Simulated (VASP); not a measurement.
# Ga16N16O (a cell with a defect): single point with PBE

System: Ga16N16O (a cell with a defect).

```
Ga N O
1.0
     6.43724    0.00000    0.00000
    -3.21862    5.57482    0.00000
     0.00000    0.00000   10.48707
Ga N O
16 16 1
Direct
  0.32714 0.16749 0.25316
  0.15931 0.33849 0.50155
  0.33100 0.16650 0.74834
  0.16841 0.36853 0.01641
  0.33228 0.67747 0.25516
  0.15843 0.83809 0.50266
  0.32507 0.66406 0.74930
  0.15799 0.83259 0.99946
  0.82526 0.16714 0.25382
  0.65966 0.34007 0.49900
  0.82299 0.16697 0.74737
  0.66306 0.34587 0.01141
  0.83067 0.67416 0.25309
  0.65969 0.83766 0.50312
  0.82626 0.66470 0.75143
  0.66059 0.83059 0.99913
  0.32493 0.17050 0.43966
  0.16246 0.34147 0.19633
  0.36700 0.14401 0.93088
  0.15975 0.33296 0.68826
  0.32725 0.67315 0.44107
  0.16147 0.83740 0.18924
  0.32416 0.66432 0.93803
  0.15872 0.83221 0.68925
  0.82585 0.17025 0.44023
  0.66201 0.33933 0.19595
  0.75831 0.14323 0.93010
  0.66187 0.33783 0.68375
  0.82744 0.67391 0.43937
  0.66202 0.83750 0.18871
  0.82301 0.65581 0.94067
  0.65911 0.83178 0.69000
  0.03821 0.10337 0.92430
```

* Program: VASP 6.6.1
* Task: single point
* Functional: PBE
* Potentials or basis: VASP PAW PBE potentials, release 64 (Ga_d, N, O)
* Cutoff: 520 eV
* k mesh: 1 × 1 × 1, shifted
* Occupations: fermi-dirac, width 0.01 eV
* Spin: no spin polarisation

```
Pressure               : 4.2 GPa
Largest force          : 0.063 eV/Å
Band gap on the k mesh : 2.87 eV
```

Forces on the atoms (eV/Å):
```
Ga   0.003 -0.002  0.005
Ga   0.001  0.000  0.004
Ga   0.005 -0.003  0.007
Ga  -0.001  0.060  0.018
Ga  -0.002  0.006  0.004
Ga  -0.002  0.003  0.007
Ga   0.001 -0.003  0.006
Ga   0.008  0.011 -0.009
Ga  -0.001 -0.003  0.004
Ga  -0.001  0.000  0.009
Ga  -0.001 -0.001 -0.002
Ga   0.000  0.005 -0.018
Ga   0.000  0.000  0.006
Ga   0.000  0.001  0.005
Ga   0.002 -0.004  0.002
Ga  -0.003  0.004 -0.006
N    0.000  0.000 -0.004
N   -0.001 -0.001 -0.009
N    0.001  0.000 -0.005
N    0.001  0.002 -0.002
N    0.000  0.001 -0.005
N    0.000 -0.003 -0.001
N   -0.004 -0.030  0.007
N    0.000 -0.001 -0.003
N    0.000  0.000 -0.005
N    0.000  0.001 -0.008
N   -0.015  0.000  0.017
N    0.002  0.001 -0.005
N   -0.001  0.000 -0.006
N    0.000 -0.003  0.002
N   -0.006 -0.018  0.010
N   -0.001  0.000 -0.002
O    0.015 -0.022 -0.022
```

Stress tensor (GPa, compression positive):
```
 3.86 -2.58 -0.07
-2.58  4.03  0.45
-0.07  0.45  4.68
```

Levels at points of the mesh, in eV from the valence-band top:
| k point | band 144 | band 145 | band 146 | band 147 | band 148 | band 149 | band 150 | band 151 |
| --- | --- | --- | --- | --- | --- | --- | --- | --- |
| (0.25, 0.25, 0.25) | -0.80 | -0.76 | -0.35 | 0.00 | 2.87 | 3.79 | 4.43 | 4.52 |

It took 3.2 min on 1 thread of Intel(R) Xeon(R) Platinum 8488C (Sapphire Rapids), with other jobs on the host, peak memory 0.44 GiB.
